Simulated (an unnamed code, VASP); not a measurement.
**Hg: VASP beside the unnamed code**

```
CELL_PARAMETERS angstrom
2.10712 1.21655 1.91922
-2.10712 1.21655 1.91922
0.00000 -2.43309 1.91922
ATOMIC_POSITIONS crystal
Hg 0.00000 0.00000 0.00000
```

Alike in both runs: task relaxation of cell and atoms; functional PBE; dispersion D3(BJ); k mesh 12 × 12 × 12; occupations gaussian, width 0.1 eV; no spin polarisation.

```csv
,VASP,unnamed code
version,VASP 6.6.1,unnamed code
potentials or method,"VASP PAW PBE potentials, release 64 (Hg_sv_GW)","scalar-relativistic, plane waves, PAW"
plane-wave cutoff (eV),550,420
valence electrons in the cell,20,20
```

```csv
,VASP,unnamed code,unnamed code less VASP
"gap on the k mesh at the Fermi level, each at its own relaxed structure (eV)",none,none,-
relaxed volume (Å³/atom),26.56,25.08,-1.477
relaxed length of the cell vector where the two differ most in proportion (Å),3.005,3.063,+0.0576
```

A gap of «none» marks a metal or a gap that the smearing closes. One of these differences is far larger than is usual between the two programs; its cause wasn't traced.

Spin-orbit coupling is off throughout.

How long it took:

|  | VASP | unnamed code |
| --- | --- | --- |
| wall time | not given | 89 s |
| run on | 1 core | 1 thread |
| processor | Intel Xeon Platinum 8375C (Ice Lake) | Arm Neoverse V1 |
| launch command | `mpirun -np 1 vasp_std > vasp.out` | `dft run input.yaml --threads 1 --pin off --max-ram 2560MiB --backend cpu --events-out ev --progress --plain --runs-dir out` |

Each time is that of a single run on a host shared with other jobs, which can slow it. The unnamed code's time covers its whole relaxation, of 22 steps. The unnamed code was a development build. These times show the scale of the cost.
